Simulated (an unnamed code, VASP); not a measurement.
Two plane-wave programs on CsCl

File INCAR:

```
SYSTEM = CsCl
ALGO = Normal ; EDIFF = 1E-6
ENCUT = 500 ; GGA = PS
GGA_COMPAT = .FALSE. ; ISIF = 2
ISMEAR = 0 ; LASPH = .TRUE.
LCHARG = .FALSE. ; LREAL = .FALSE.
LWAVE = .FALSE. ; NBANDS = 15
NELM = 120 ; PREC = Accurate
SIGMA = 0.05
```

KPOINTS

```
k-points
0
G
  6 6 6
  0 0 0
```

Contents of POSCAR:

```
CsCl
1.0
    0.0000000000      3.2292000000      3.5100000000
    3.2292000000      0.0000000000      3.5100000000
    3.2292000000      3.2292000000      0.0000000000
Cs Cl
1 1
Direct
    0.0000000000      0.0000000000      0.0000000000
    0.5000000000      0.5000000000      0.5000000000
```

Input for the unnamed code:

```yaml
crystal:
  lattice:
    - [0.0, 3.2292, 3.51]
    - [3.2292, 0.0, 3.51]
    - [3.2292, 3.2292, 0.0]
  atoms:
    - { symbol: Cs, position: [0.0, 0.0, 0.0] }
    - { symbol: Cl, position: [0.5, 0.5, 0.5] }
basis:
  ecutwfc: 420
kpoints:
  mp_grid: { grid: [6, 6, 6] }
hamiltonian:
  xc: pbesol
scf:
  occupations: { method: gaussian, width: 0.05 }
output:
  forces: true
  stress: true
  eigenvalues: true
```

Change from the starting cell: strain -0.080 along x and y, +0.000 along z, atoms carried along.

Alike in both runs: task single point; functional PBEsol; k mesh 6 × 6 × 6; occupations gaussian, width 0.05 eV; no spin polarisation.

```csv
,VASP,unnamed code
version,VASP 6.6.1,unnamed code
potentials or method,"VASP PAW PBE potentials, release 64 (Cs_sv, Cl), cutoff 500 eV","scalar-relativistic, plane waves, PAW"
valence electrons in the cell,16,16
```

The unnamed code gave:

| Item | Value |
| --- | --- |
| gap on the k mesh at the Fermi level (eV) | 4.88 |
| least direct gap on the mesh (eV) | 4.90 |
| pressure (GPa) | 2.7 |
| traceless stress, the component that is largest in VASP (GPa) | -2.63 |

Q: Which values does VASP return?

A: gap on the k mesh at the Fermi level (eV): 4.87; least direct gap on the mesh (eV): 4.89; pressure (GPa): 2.8; traceless stress, the component that is largest in VASP (GPa): -2.69.

VASP's potentials were made for PBE, not for PBEsol. With one functional, cell and mesh, what is left measures potentials, basis and numerics.

Neither program's run includes spin-orbit coupling.
